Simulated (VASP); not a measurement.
**ScSiS4: single point with PBE**

Crystal: ScSiS4.

```
Sc Si S
1.0
     0.00000    3.75818    3.75818
     3.75818    0.00000    3.75818
     3.75818    3.75818    0.00000
Sc Si S
1 1 4
Cartesian
  0.0000 0.0000 0.0000
  5.6373 5.6373 5.6373
  4.7028 2.8136 4.7028
  4.7028 4.7028 2.8136
  2.8136 4.7028 4.7028
  2.8136 2.8136 2.8136
```

The cell was generated, and may not be a known phase.

- Program: VASP 6.6.1
- Task: single point
- Functional: PBE
- Potentials or basis: VASP PAW PBE potentials, release 64 (Sc_sv, Si, S)
- Cutoff: 500 eV
- k mesh: 4 × 4 × 4
- Occupations: gaussian, width 0.1 eV
- Spin: collinear spin
- Starting moments: [1.0, 0.0, 0.0, 0.0, 0.0, 0.0] μB

| Item | Value |
| --- | --- |
| Pressure | -0.1 GPa |
| Largest force | 0.008 eV/Å |
| Net moment | 0.03 μB per cell |
| Valence electrons inside the program's atomic spheres | Sc 9.13; Si 1.48; S 3.55 |

Forces in eV/Å, atoms in the order of the input:
```
Sc   0.000  0.000  0.000
Si   0.000  0.000  0.000
S    0.005 -0.005  0.005
S    0.005  0.005 -0.005
S   -0.005  0.005  0.005
S   -0.005 -0.005 -0.005
```

Levels at points of the mesh, in eV from the Fermi level:
Spin up:
```tsv
k point	band 16	band 17	band 18	band 19	band 20	band 21	band 22	band 23
(0.00, 0.00, 0.00)	-0.79	-0.79	-0.79	0.94	0.94	0.94	1.83	1.83
(0.50, 0.00, 0.00)	-2.89	-2.89	-2.87	0.22	0.73	0.73	1.01	1.29
(0.50, 0.50, 0.00)	-2.93	-2.93	-2.70	-1.82	0.03	0.03	0.29	1.51
```
Spin down:
```
           k point  band 15  band 16  band 17  band 18  band 19  band 20  band 21  band 22  band 23  band 24
(0.00, 0.00, 0.00)    -4.88    -0.78    -0.78    -0.78     0.94     0.94     0.94     1.84     1.84     1.84
(0.50, 0.00, 0.00)    -2.92    -2.89    -2.89    -2.87     0.23     0.74     0.74     1.01     1.30     1.48
(0.50, 0.50, 0.00)    -2.99    -2.93    -2.93    -2.70    -1.82     0.04     0.04     0.30     1.52     1.78
```

Wall time 100 s on 1 thread of Intel Xeon 8481C (shared host), peak memory 0.29 GiB.

Caveat: the k points lie up to 0.36 Å⁻¹ apart.
